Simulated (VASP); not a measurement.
Be3Si: single point with PBE

Crystal: Be3Si.

```xyz
4
Lattice="-1.7390 1.7390 3.4903 1.7390 -1.7390 3.4903 1.7390 1.7390 -3.4903" Properties=species:S:1:pos:R:3 pbc="T T T"
Si    0.0000    0.0000    0.0000
Be    0.0000    0.0000    3.4903
Be    1.7390    0.0000    1.7451
Be    0.0000    1.7390    1.7451
```

```json
{
 "Program": "VASP 6.6.1",
 "Task": "single point",
 "Functional": "PBE",
 "Potentials or basis": "VASP PAW PBE potentials, release 64 (Si, Be)",
 "Cutoff": "520 eV",
 "k mesh": "11 × 11 × 11",
 "Occupations": "fermi-dirac, width 0.05 eV",
 "Spin": "no spin polarisation",
 "Dipole correction": "no",
 "Further INCAR settings": "ALGO = Normal; EDIFF = 1e-06; NBANDS = 13"
}
```

The pressure is -6.9 GPa and the band gap on the k mesh is zero (bands 5 and 6 overlap by 4.96 eV).

Stress tensor (GPa, compression positive):
```
-6.99  0.00  0.00
 0.00 -6.99  0.00
 0.00  0.00 -6.83
```

Levels at points of the mesh, in eV from the Fermi level:
| k point | band 2 | band 3 | band 4 | band 5 | band 6 | band 7 | band 8 | band 9 |
| --- | --- | --- | --- | --- | --- | --- | --- | --- |
| (0.00, 0.00, 0.00) | -3.20 | -0.56 | -0.56 | 0.23 | 0.23 | 0.71 | 1.26 | 2.19 |

Wall time 32 s on 1 thread of Intel Xeon 8481C, with other jobs on the host, peak memory 0.21 GiB.

Caveat: the cell stands under tension.
